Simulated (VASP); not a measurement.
# GaSb in VASP: further runs

GaSb is run at these levels: PBE+D3(BJ); tasks: single point.

Everything below comes from runs of VASP 6.6.1. Logs are shortened: lines on timing, memory, paths and dates and some standing lists are left out, and cuts for length are marked.

### Step 1. The cell of the first run

The cell holds a slab with vacuum, 2 atoms: a = 4.106 Å, b = 4.106 Å, c = 28.000 Å, α = 90.00°, β = 90.00°, γ = 120.00°.

### Step 2. Single point, PBE+D3(BJ)

The input, INCAR:

```
PREC = Accurate
ENCUT = 400
EDIFF = 1E-6
ISMEAR = 0
SIGMA = 0.01
LREAL = False
LASPH = True
NELM = 120
ALGO = Normal
ISIF = 2
LWAVE = False
LCHARG = False
LDIPOL = True
IDIPOL = 3
DIPOL = 0.5 0.5 0.500
GGA = PE
IVDW = 12
NBANDS = 16
GGA_COMPAT = False
NELMDL = -8
```

The input, KPOINTS:

```
regular mesh
0
Gamma
  9 9 1
```

The input, POSCAR:

```
GaSb
1.0
    4.1060000000      0.0000000000      0.0000000000
   -2.0530000000      3.5559003079      0.0000000000
    0.0000000000      0.0000000000     28.0000000000
Ga Sb
1 1
Direct
    0.3333333333      0.6666666667      0.5107857143
    0.6666666667      0.3333333333      0.4892142857
```

Potentials or basis: VASP PAW PBE potentials, release 64 (Ga_d, Sb).

Command:

```console
$ cat potpaw_PBE.64/Ga_d/POTCAR potpaw_PBE.64/Sb/POTCAR > POTCAR
$ mpirun -np 1 vasp_std > vasp.out
```

OUTCAR:

```text
PREC = Accurate
   ENCUT = 400
   EDIFF = 1E-6
   ISMEAR = 0
   LREAL = False
   LASPH = True
   NELM = 120
   ISIF = 2
   GGA = PE
   IVDW = 12
   NELMDL = -8
 IVDW          = 12

 ion  position               nearest neighbor table
   1  0.333  0.667  0.511-   2 2.45   2 2.45   2 2.45
   2  0.667  0.333  0.489-   1 2.45   1 2.45   1 2.45

  LATTYP: Found a hexagonal cell.
 ALAT       =     4.1060000000
 C/A-ratio  =     6.8192888456

  Lattice vectors:

 A1 = (   4.1060000000,   0.0000000000,   0.0000000000)
 A2 = (  -2.0530000000,   3.5559003079,   0.0000000000)
 A3 = (   0.0000000000,   0.0000000000,  28.0000000000)

Analysis of symmetry for initial positions (statically):
=====================================================================
 Subroutine PRICEL returns:
 Original cell was already a primitive cell.

 Routine SETGRP: Setting up the symmetry group for a
 hexagonal supercell.

 Subroutine GETGRP returns: Found  6 space group operations
 (whereof  6 operations were pure point group operations)
 out of a pool of 24 trial point group operations.

The static configuration has the point symmetry C_3v.

Analysis of symmetry for dynamics (positions and initial velocities):
=====================================================================
 Subroutine PRICEL returns:
 Original cell was already a primitive cell.

 Routine SETGRP: Setting up the symmetry group for a
 hexagonal supercell.

 Subroutine GETGRP returns: Found  6 space group operations
 (whereof  6 operations were pure point group operations)
 out of a pool of 24 trial point group operations.

The dynamic configuration has the point symmetry C_3v.

 Subroutine INISYM returns: Found  6 space group operations
 (whereof  6 operations are pure point group operations),
 and found     1 'primitive' translations

----------------------------------------------------------------------------------------

                                     Primitive cell

  volume of cell :     408.8147

  direct lattice vectors                    reciprocal lattice vectors
     4.106000000  0.000000000  0.000000000     0.243546030  0.140611366  0.000000000
    -2.053000000  3.555900308  0.000000000     0.000000000  0.281222732  0.000000000
     0.000000000  0.000000000 28.000000000     0.000000000  0.000000000  0.035714286

  length of vectors
     4.106000000  4.106000000 28.000000000     0.281222732  0.281222732  0.035714286

  position of ions in fractional coordinates (direct lattice)
     0.333333333  0.666666667  0.510785714
     0.666666667  0.333333333  0.489214286

  ion indices of the primitive-cell ions
   primitive index   ion index
                 1           1
                 2           2

----------------------------------------------------------------------------------------

 KPOINTS: regular mesh

Automatic generation of k-mesh.
 Grid dimensions read from file:
 generate k-points for:    9    9    1

 Generating k-lattice:

  Cartesian coordinates                     Fractional coordinates (reciprocal lattice)
     0.027060670  0.015623485  0.000000000     0.111111111  0.000000000  0.000000000
     0.000000000  0.031246970  0.000000000     0.000000000  0.111111111  0.000000000
     0.000000000  0.000000000  0.035714286     0.000000000  0.000000000  1.000000000

  Length of vectors
     0.031246970  0.031246970  0.035714286

  Shift w.r.t. Gamma in fractional coordinates (k-lattice)
     0.000000000  0.000000000  0.000000000

 Subroutine IBZKPT returns following result:
 ===========================================

 Found     12 irreducible k-points:

 Following reciprocal coordinates:
            Coordinates               Weight
  0.000000  0.000000  0.000000      1.000000
  0.111111 -0.000000  0.000000      6.000000
  0.222222 -0.000000  0.000000      6.000000
  0.333333 -0.000000  0.000000      6.000000
  0.444444 -0.000000  0.000000      6.000000
  0.111111  0.111111  0.000000      6.000000
  0.222222  0.111111  0.000000     12.000000
  0.333333  0.111111  0.000000     12.000000
  0.444444  0.111111  0.000000      6.000000
  0.222222  0.222222  0.000000      6.000000
  0.333333  0.222222  0.000000     12.000000
  0.333333  0.333333  0.000000      2.000000
   k-points           NKPTS =     12   k-points in BZ     NKDIM =     12   number of bands    NBANDS=     16
   number of dos      NEDOS =    301   number of ions     NIONS =      2
   total plane-waves  NPLWV = 150528
   dimension x,y,z NGX =    28 NGY =   28 NGZ =  192
   dimension x,y,z NGXF=    56 NGYF=   56 NGZF=  384
   ions per type =               1   1
   NGX,Y,Z   is equivalent  to a cutoff of  11.34, 11.34, 11.40 a.u.
   NGXF,Y,Z  is equivalent  to a cutoff of  22.67, 22.67, 22.80 a.u.
 SYSTEM =  unknown system
   PREC   = accura    normal or accurate (medium, high low for compatibility)
   ISTART =      0    job   : 0-new  1-cont  2-samecut
   ICHARG =      2    charge: 1-file 2-atom 10-const
   ISPIN  =      1    spin polarized calculation?
   LNONCOLLINEAR =      F non collinear calculations
   LSORBIT =      F    spin-orbit coupling
   LASPH  =      T    aspherical Exc in radial PAW
   ENCUT  =  400.0 eV  29.40 Ry    5.42 a.u.   6.70  6.70 45.66*2*pi/ulx,y,z
   NELM   =    120;   NELMIN=  2; NELMDL= -8     # of ELM steps
   EDIFF  = 0.1E-05   stopping-criterion for ELM
   LREAL  =      F    real-space projection
   EDIFFG = 0.1E-04   stopping-criterion for IOM
   NSW    =      0    number of steps for IOM
   IBRION =     -1    ionic relax: 0-MD 1-quasi-New 2-CG
   NFREE  =      0    steps in history (QN), initial steepest desc. (CG)
   ISIF   =      2    stress and relaxation
   ISYM   =      2    0-nonsym 1-usesym 2-fastsym
   POTIM  = 0.5000    time-step for ionic-motion
   TEBEG  =    0.0;   TEEND  =   0.0 temperature during run
   PSTRESS=    0.0 pullay stress
   NELECT =      18.0000    total number of electrons
   NUPDOWN=      -1.0000    fix difference up-down
   EMIN   =  10.00;   EMAX   =-10.00  energy-range for DOS
   EFERMI =   0.00;   METHOD = LEGACY
   ISMEAR =     0;   SIGMA  =   0.01  broadening in eV -4-tet -1-fermi 0-gaus
   EFERMI_NEDOS =   21; number of points for ismear=-14 and -15
   IALGO  =     38    algorithm
   IMIX   =      4    mixing-type and parameters
     AMIX     =   0.40;   BMIX     =  1.00
     AMIX_MAG =   1.60;   BMIX_MAG =  1.00
  volume/ion in A,a.u.               =     204.41      1379.41
  Fermi-wavevector in a.u.,A,eV,Ry     =   0.578083  1.092418  4.546793  0.334180
  Thomas-Fermi vector in A             =   1.621246
   LORBIT       =      0    0 simple, 1 ext, 2 COOP (PROOUT), +10 PAW based schemes
   GGA     = PE    functional components
   LHFCALC =     F    Hartree Fock is set to
   AEXX    =    0.0000 exact exchange contribution
   IVDW    =    12    specifies the selected vdW correction
   LEPSILON=     F    determine dielectric tensor
   LRPA    =     F    only Hartree local field effects (RPA)
 non-spin polarized calculation
 Gauss-broadening in eV      SIGMA  =   0.01
  energy-cutoff  :      400.00
  volume of cell :      408.81
 maximum number of plane-waves:      7477
 NGX is ok and might be reduce to    28
   NGX = 13   NGY = 13   NGZ = 91

 dipolmoment           0.000000      0.000000      0.000000 electrons x Angstroem

 number of electron      17.9999999 magnetization

 dipolmoment           0.000000      0.000000     -0.038302 electrons x Angstroem

 Free energy of the ion-electron system (eV)
  ---------------------------------------------------
  ext. energy  EPLUGINS =         0.00000000
  ---------------------------------------------------
  free energy    TOTEN  =        -6.25639756 eV

  energy without entropy =       -6.25639756  energy(sigma->0) =       -6.25639756

 E-fermi :  -3.3657     XC(G=0):  -1.6673

 val. band max:       -3.4720899374   @ k =   0.0000   0.0000   0.0000
 cond. band min:      -2.2371199259   @ k =   0.3333   0.3333   0.0000
 fundamental gap:      1.2349700115
 Fermi energy:        -3.3657391115

 k-point     1 :       0.0000    0.0000    0.0000
  band No.  band energies     occupation
      1     -18.3342      2.00000
      2     -18.2744      2.00000
      3     -18.2744      2.00000
      4     -18.2147      2.00000
      5     -18.2147      2.00000
      6     -14.3240      2.00000
[... 8 lines left out ...]
     15       1.2399      0.00000
     16       1.7065      0.00000

 k-point     2 :       0.1111   -0.0000    0.0000
  band No.  band energies     occupation
      1     -18.3323      2.00000
      2     -18.2756      2.00000
      3     -18.2720      2.00000
      4     -18.2157      2.00000
      5     -18.2133      2.00000
      6     -14.1914      2.00000
[... 8 lines left out ...]
     15       1.5063      0.00000
     16       1.8032      0.00000

 k-point     3 :       0.2222   -0.0000    0.0000
  band No.  band energies     occupation
      1     -18.3299      2.00000
      2     -18.2766      2.00000
      3     -18.2665      2.00000
      4     -18.2183      2.00000
      5     -18.2091      2.00000
      6     -13.8014      2.00000
[... 8 lines left out ...]
     15       2.3835      0.00000
     16       2.4243      0.00000

 k-point     4 :       0.3333   -0.0000    0.0000
  band No.  band energies     occupation
      1     -18.3312      2.00000
      2     -18.2743      2.00000
      3     -18.2616      2.00000
      4     -18.2210      2.00000
      5     -18.2028      2.00000
      6     -13.1955      2.00000
[... 8 lines left out ...]
     15       3.0866      0.00000
     16       3.1752      0.00000
[... 96 lines left out ...]
 k-point    10 :       0.2222    0.2222    0.0000
  band No.  band energies     occupation
      1     -18.3286      2.00000
      2     -18.2746      2.00000
      3     -18.2611      2.00000
      4     -18.2213      2.00000
      5     -18.2014      2.00000
      6     -12.8518      2.00000
[... 8 lines left out ...]
     15       2.8422      0.00000
     16       3.0541      0.00000

 k-point    11 :       0.3333    0.2222    0.0000
  band No.  band energies     occupation
      1     -18.3287      2.00000
      2     -18.2722      2.00000
      3     -18.2606      2.00000
      4     -18.2223      2.00000
      5     -18.1987      2.00000
      6     -12.2684      2.00000
[... 8 lines left out ...]
     15       3.8069      0.00000
     16       4.0435      0.00000

 k-point    12 :       0.3333    0.3333    0.0000
  band No.  band energies     occupation
      1     -18.3274      2.00000
      2     -18.2717      2.00000
      3     -18.2609      2.00000
      4     -18.2225      2.00000
      5     -18.1985      2.00000
      6     -12.0014      2.00000
[... 8 lines left out ...]
     15       3.7967      0.00000
     16       3.8501      0.00000

------------------------ aborting loop because EDIFF is reached ----------------------------------------

 vacuum level on the upper side and lower side of the slab       (xc-potential included)        -0.239         0.226

 Edisp (eV)   -0.32273

 E8    (eV) :    -0.1617

  FORCE on cell =-STRESS in cart. coord.  units (eV):
  Direction    XX          YY          ZZ          XY          YZ          ZX
  --------------------------------------------------------------------------------------
  -------------------------------------------------------------------------------------
  Total       4.85418     4.85418     0.40210    -0.00000    -0.00000     0.00000
  in kB      19.02392    19.02392     1.57586    -0.00000    -0.00000     0.00000
  external pressure =       13.21 kB  Pullay stress =        0.00 kB

 VOLUME and BASIS-vectors are now :
 -----------------------------------------------------------------------------
  energy-cutoff  :      400.00
  volume of cell :      408.81
      direct lattice vectors                 reciprocal lattice vectors
     4.106000000  0.000000000  0.000000000     0.243546030  0.140611366  0.000000000
    -2.053000000  3.555900308  0.000000000     0.000000000  0.281222732  0.000000000
     0.000000000  0.000000000 28.000000000     0.000000000  0.000000000  0.035714286

 POSITION                                       TOTAL-FORCE (eV/Angst)
 -----------------------------------------------------------------------------------
     -0.00000      2.37060     14.30200        -0.000000      0.000000      0.759800
      2.05300      1.18530     13.69800         0.000000     -0.000000     -0.759800
 -----------------------------------------------------------------------------------
    total drift:                               -0.000002      0.000001     -0.001101

  FREE ENERGIE OF THE ION-ELECTRON SYSTEM (eV)
  ---------------------------------------------------
  free  energy   TOTEN  =        -6.5791296405 eV

  energy  without entropy=       -6.5791296405  energy(sigma->0) =       -6.57912964

 vacuum level on the upper side and lower side of the slab         1.019         1.497
```

Wall time 93 s (1 thread of Intel Xeon (Emerald Rapids), shared host); peak memory 0.37 GiB.

What came out:

```
Free energy                : -6.5791 eV
Largest force              : 0.760 eV/Å
Band gap on the k mesh     : 1.24 eV (least direct gap 1.37 eV)
Dispersion energy per atom : -0.161 eV
```

Forces on the atoms (eV/Å):
```
Ga   0.000  0.000  0.760
Sb   0.000  0.000 -0.760
```

Levels at points of the mesh, in eV from the valence-band top:
| k point | band 6 | band 7 | band 8 | band 9 | band 10 | band 11 | band 12 | band 13 |
| --- | --- | --- | --- | --- | --- | --- | --- | --- |
| (0.00, 0.00, 0.00) | -10.85 | -2.76 | 0.00 | 0.00 | 1.77 | 2.89 | 4.45 | 4.45 |

Caveat: spin-orbit coupling is left out, which moves the levels of the heavy elements.

### Step 3. Single point, PBE+D3(BJ)

This run uses another cell than the first one.

The input, INCAR:

```
SYSTEM = GaSb
ALGO = Normal ; DIPOL = 0.5 0.5 0.500
EDIFF = 1E-6 ; ENCUT = 400
GGA = PE ; GGA_COMPAT = .FALSE.
IDIPOL = 3 ; ISIF = 2
ISMEAR = 0 ; IVDW = 12
LASPH = .TRUE. ; LCHARG = .FALSE.
LDIPOL = .TRUE. ; LREAL = .FALSE.
LWAVE = .FALSE. ; NBANDS = 16
NELM = 120 ; NELMDL = -8
PREC = Accurate ; SIGMA = 0.01
```

The input, KPOINTS:

```
k-points
0
G
  9 9 1
  0 0 0
```

The input, POSCAR:

```
GaSb
1.0
    4.5260000000      0.0000000000      0.0000000000
   -2.2630000000      3.9196309775      0.0000000000
    0.0000000000      0.0000000000     28.0000000000
Ga Sb
1 1
Direct
    0.3333333333      0.6666666667      0.5188928571
    0.6666666667      0.3333333333      0.4811071429
```

Potentials or basis: VASP PAW PBE potentials, release 64 (Ga_d, Sb).

Command:

```console
$ cat potpaw_PBE.64/Ga_d/POTCAR potpaw_PBE.64/Sb/POTCAR > POTCAR
$ mpirun -np 1 vasp_std > vasp.out
```

It took 3.7 min on 1 thread of Intel Xeon 8481C, shared host; peak memory 0.43 GiB.

It converged, with:

* Free energy: -6.5452 eV
* Largest force: 1.278 eV/Å
* Band gap on the k mesh: 0.40 eV (least direct gap 0.68 eV)
* Dispersion energy per atom: -0.129 eV

Forces in eV/Å, atoms in the order of the input:
```
Ga   0.000  0.000 -1.278
Sb   0.000  0.000  1.278
```

Levels at points of the mesh, in eV from the valence-band top:
| k point | band 7 | band 8 | band 9 | band 10 | band 11 | band 12 |
| --- | --- | --- | --- | --- | --- | --- |
| (0.00, 0.00, 0.00) | -3.48 | 0.00 | 0.00 | 0.68 | 1.93 | 3.74 |

Caveat: semilocal functionals underestimate gaps, and a narrow one can read as zero; spin-orbit coupling is left out, which moves the levels of the heavy elements.

(Part 1 of 2 ends here.)

The gap in the log of VASP goes by the Fermi energy; the results here count the filled bands.